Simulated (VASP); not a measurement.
# SnGe (Pmna) in VASP: single point with PBEsol

Aim: the single point of SnGe with PBEsol.

All numbers are computed with VASP 6.6.1; they aren't measurements. Logs are shortened: lines on timing, memory, paths and dates and some standing lists are left out, and cuts for length are marked.

### Step 1. The cell of the first run

Symmetry: Pmna, No. 53, orthorhombic system. Conventional cell: a = 4.013 Å, b = 9.380 Å, c = 5.676 Å, α = 90.00°, β = 90.00°, γ = 90.00°. Ge (site symmetry m) has 3 Ge at 2.44 Å and 1 Sn at 2.64 Å within 3.2 Å. Sn (site symmetry m) has 1 Ge at 2.64 Å and 3 Sn at 2.79 to 2.83 Å within 3.5 Å.

### Step 2. Single point, PBEsol

Input file INCAR:

```
ALGO = Normal
EDIFF = 1E-6
ENCUT = 410
GGA = PS
GGA_COMPAT = False
ISIF = 2
ISMEAR = -1
LASPH = True
LCHARG = False
LREAL = False
LWAVE = False
NBANDS = 66
NELM = 120
PREC = Accurate
SIGMA = 0.05
```

Input file KPOINTS:

```
k-points
0
Gamma
  6 4 3
```

Input file POSCAR:

```
SnGe
1.0
    2.8377960000     -2.8377960000      0.0000000000
    0.0000000000      0.0000000000      5.6755920000
   -6.6327360164     -6.6327360164      0.0000000000
Ge Sn
4 4
Direct
    0.0000000000      0.9971960000      0.9910890000
    0.0000000000      0.2528030000      0.2001420000
    0.5000000000      0.4971970000      0.2001420000
    0.5000000000      0.7528040000      0.9910890000
    0.0000000000      0.2041300000      0.7386000000
    0.0000000000      0.0458720000      0.4526340000
    0.5000000000      0.5458700000      0.7386000000
    0.5000000000      0.7041280000      0.4526340000
```

Potentials or basis: VASP PAW PBE potentials, release 64 (Ge_d, Sn_d).

The run is started by

```bash
> cat potpaw_PBE.64/Ge_d/POTCAR potpaw_PBE.64/Sn_d/POTCAR > POTCAR
> mpirun -np 1 vasp_std > vasp.out
```

OUTCAR:

```text
EDIFF = 1E-6
   ENCUT = 410
   GGA = PS
   ISIF = 2
   ISMEAR = -1
   LASPH = True
   LREAL = False
   NELM = 120
   PREC = Accurate

 ion  position               nearest neighbor table
   1  0.000  0.997  0.991-   2 2.44   4 2.44   4 2.44   5 2.64
   2  0.000  0.253  0.200-   1 2.44   3 2.44   3 2.44   6 2.64
   3  0.500  0.497  0.200-   4 2.44   2 2.44   2 2.44   8 2.64
   4  0.500  0.753  0.991-   3 2.44   1 2.44   1 2.44   7 2.64
   5  0.000  0.204  0.739-   1 2.64   7 2.79   7 2.79   6 2.83
   6  0.000  0.046  0.453-   2 2.64   8 2.79   8 2.79   5 2.83
   7  0.500  0.546  0.739-   4 2.64   5 2.79   5 2.79   8 2.83
   8  0.500  0.704  0.453-   3 2.64   6 2.79   6 2.79   7 2.83

  LATTYP: Found a simple orthorhombic cell.
 ALAT       =     4.0132495904
 B/A-ratio  =     1.4142135624
 C/A-ratio  =     2.3372842926

  Lattice vectors:

 A1 = (   2.8377960000,  -2.8377960000,   0.0000000000)
 A2 = (   0.0000000000,   0.0000000000,   5.6755920000)
 A3 = (  -6.6327360164,  -6.6327360164,   0.0000000000)

Analysis of symmetry for initial positions (statically):
=====================================================================
 Subroutine PRICEL returns:
 Original cell was already a primitive cell.

 Routine SETGRP: Setting up the symmetry group for a
 simple orthorhombic supercell.

 Subroutine GETGRP returns: Found  8 space group operations
 (whereof  2 operations were pure point group operations)
 out of a pool of  8 trial point group operations.

The static configuration has the point symmetry C_1h.
 The point group associated with its full space group is D_2h.

Analysis of symmetry for dynamics (positions and initial velocities):
=====================================================================
 Subroutine PRICEL returns:
 Original cell was already a primitive cell.

 Routine SETGRP: Setting up the symmetry group for a
 simple orthorhombic supercell.

 Subroutine GETGRP returns: Found  8 space group operations
 (whereof  2 operations were pure point group operations)
 out of a pool of  8 trial point group operations.

The dynamic configuration has the point symmetry C_1h.
 The point group associated with its full space group is D_2h.

 Subroutine INISYM returns: Found  8 space group operations
 (whereof  2 operations are pure point group operations),
 and found     1 'primitive' translations

----------------------------------------------------------------------------------------

[... 109 lines left out ...]
   ISIF   =      2    stress and relaxation
   ISYM   =      2    0-nonsym 1-usesym 2-fastsym
   POTIM  = 0.5000    time-step for ionic-motion
   TEBEG  =    0.0;   TEEND  =   0.0 temperature during run
   PSTRESS=    0.0 pullay stress
   NELECT =     112.0000    total number of electrons
   NUPDOWN=      -1.0000    fix difference up-down
   EMIN   =  10.00;   EMAX   =-10.00  energy-range for DOS
   EFERMI =   0.00;   METHOD = LEGACY
   ISMEAR =    -1;   SIGMA  =   0.05  broadening in eV -4-tet -1-fermi 0-gaus
   EFERMI_NEDOS =   21; number of points for ismear=-14 and -15
   IALGO  =     38    algorithm
   IMIX   =      4    mixing-type and parameters
     AMIX     =   0.40;   BMIX     =  1.00
     AMIX_MAG =   1.60;   BMIX_MAG =  1.00
  volume/ion in A,a.u.               =      26.71       180.23
  Fermi-wavevector in a.u.,A,eV,Ry     =   1.320006  2.494449 23.706998  1.742415
  Thomas-Fermi vector in A             =   2.449863
   LORBIT       =      0    0 simple, 1 ext, 2 COOP (PROOUT), +10 PAW based schemes
   GGA     = PS    functional components
   LHFCALC =     F    Hartree Fock is set to
   AEXX    =    0.0000 exact exchange contribution
   IVDW    =     0    specifies the selected vdW correction
   LEPSILON=     F    determine dielectric tensor
   LRPA    =     F    only Hartree local field effects (RPA)
 non-spin polarized calculation
  energy-cutoff  :      410.00
  volume of cell :      213.66
 maximum number of plane-waves:      4047
 NGX is ok and might be reduce to    28
   NGX = 13   NGY = 19   NGZ = 31

 number of electron     111.9999971 magnetization

 Free energy of the ion-electron system (eV)
  ---------------------------------------------------
  ext. energy  EPLUGINS =         0.00000000
  ---------------------------------------------------
  free energy    TOTEN  =       -35.77817634 eV

  energy without entropy =      -35.76897761  energy(sigma->0) =      -35.77357698

 E-fermi :   5.7183     XC(G=0):  -9.8679

 val. band max:        5.6250227892   @ k =   0.0000   0.2500   0.3333
 cond. band min:       5.7424474631   @ k =   0.0000   0.0000   0.3333
 fundamental gap:      0.1174246740
 Fermi energy:         5.7183445774

 k-point     1 :       0.0000    0.0000    0.0000
  band No.  band energies     occupation
      1     -19.0189      2.00000
      2     -19.0121      2.00000
      3     -18.9955      2.00000
      4     -18.9671      2.00000
      5     -18.9556      2.00000
      6     -18.9279      2.00000
[... 1645 lines left out ...]
     65      10.1073      0.00000
     66      10.1073      0.00000

------------------------ aborting loop because EDIFF is reached ----------------------------------------

  FORCE on cell =-STRESS in cart. coord.  units (eV):
  Direction    XX          YY          ZZ          XY          YZ          ZX
  --------------------------------------------------------------------------------------
  -------------------------------------------------------------------------------------
  Total        1.9969431      1.9969431      4.6700693     -2.3010508     -0.0000000      0.0000000
  in kB       14.9748067     14.9748067     35.0202192    -17.2552691     -0.0000000      0.0000000
  external PRESSURE =      21.6566109 kB  Pullay stress =       0.0000000 kB

 VOLUME and BASIS-vectors are now :
 -----------------------------------------------------------------------------
  energy-cutoff  :      410.00
  volume of cell :      213.66
      direct lattice vectors                 reciprocal lattice vectors
     2.837796000 -2.837796000  0.000000000     0.176193074 -0.176193074  0.000000000
     0.000000000  0.000000000  5.675592000     0.000000000  0.000000000  0.176193074
    -6.632736016 -6.632736016  0.000000000    -0.075383673 -0.075383673  0.000000000

 POSITION                                       TOTAL-FORCE (eV/Angst)
 -----------------------------------------------------------------------------------
     -6.57363     -6.57363      5.65968        -0.003807     -0.003807     -0.013146
     -1.32749     -1.32749      1.43481         0.003807      0.003807      0.013146
      0.09141     -2.74639      2.82189         0.003807      0.003807     -0.013146
     -5.15473     -7.99253      4.27261        -0.003807     -0.003807      0.013146
     -4.89894     -4.89894      1.15856         0.006849      0.006849     -0.004507
     -3.00220     -3.00220      0.26035        -0.006849     -0.006849      0.004507
     -3.48004     -6.31784      3.09814         0.006849      0.006849      0.004507
     -1.58330     -4.42110      3.99634        -0.006849     -0.006849     -0.004507
 -----------------------------------------------------------------------------------
    total drift:                                0.016533      0.016533     -0.004273

  FREE ENERGIE OF THE ION-ELECTRON SYSTEM (eV)
  ---------------------------------------------------
  free  energy   TOTEN  =       -35.7781763432 eV

  energy  without entropy=      -35.7689776121  energy(sigma->0) =      -35.77357698
```

stdout:

```text
POSCAR found type information on POSCAR GeSn
 POSCAR found :  2 types and       8 ions
 scaLAPACK will be used
 -----------------------------------------------------------------------------
|                                                                             |
|                                                                             |
|     You enforced a specific xc type in the INCAR file but a different       |
|     I HOPE YOU KNOW WHAT YOU ARE DOING!                                     |
|                                                                             |
 -----------------------------------------------------------------------------

 LDA part: xc-table for (Slater+PW92), standard interpolation
 POSCAR, INCAR and KPOINTS ok, starting setup
 FFT: planning ... GRIDC
 FFT: planning ... GRID_SOFT
 FFT: planning ... GRID
 WAVECAR not read
 entering main loop
```

Run time: 4.5 min. Hardware: 1 thread of Oxide Virtual Turin-like, shared host; peak memory 0.32 GiB.

Results:

```
Free energy            : -35.7782 eV
Pressure               : 2.2 GPa
Largest force          : 0.014 eV/Å
Band gap on the k mesh : zero (bands 56 and 57 overlap by 1.29 eV)
```

Forces in eV/Å, atoms in the order of the input:
```
Ge  -0.004 -0.004 -0.013
Ge   0.004  0.004  0.013
Ge   0.004  0.004 -0.013
Ge  -0.004 -0.004  0.013
Sn   0.007  0.007 -0.005
Sn  -0.007 -0.007  0.005
Sn   0.007  0.007  0.005
Sn  -0.007 -0.007 -0.005
```

Stress tensor (GPa, compression positive):
```
 1.50 -1.73  0.00
-1.73  1.50  0.00
 0.00  0.00  3.50
```

Levels at points of the mesh, in eV from the Fermi level:
```csv
k point,band 53,band 54,band 55,band 56,band 57,band 58,band 59,band 60
"(0.00, 0.00, 0.00)",-1.00,-0.69,-0.58,-0.25,0.15,1.08,1.28,1.98
"(0.50, 0.00, 0.00)",-2.32,-2.32,-1.91,-1.91,0.53,0.53,0.83,0.83
"(0.00, 0.50, 0.00)",-0.73,-0.73,0.15,0.15,0.25,0.25,1.33,1.33
"(0.50, 0.50, 0.00)",-1.89,-1.89,-1.08,-1.08,-0.88,-0.88,3.09,3.09
```

Caveat: the PAW data sets were made with another functional, which shifts forces and pressure a little; spin-orbit coupling is left out, which moves the levels of the heavy elements.

The gap in the log of VASP goes by the Fermi energy; the results here count the filled bands.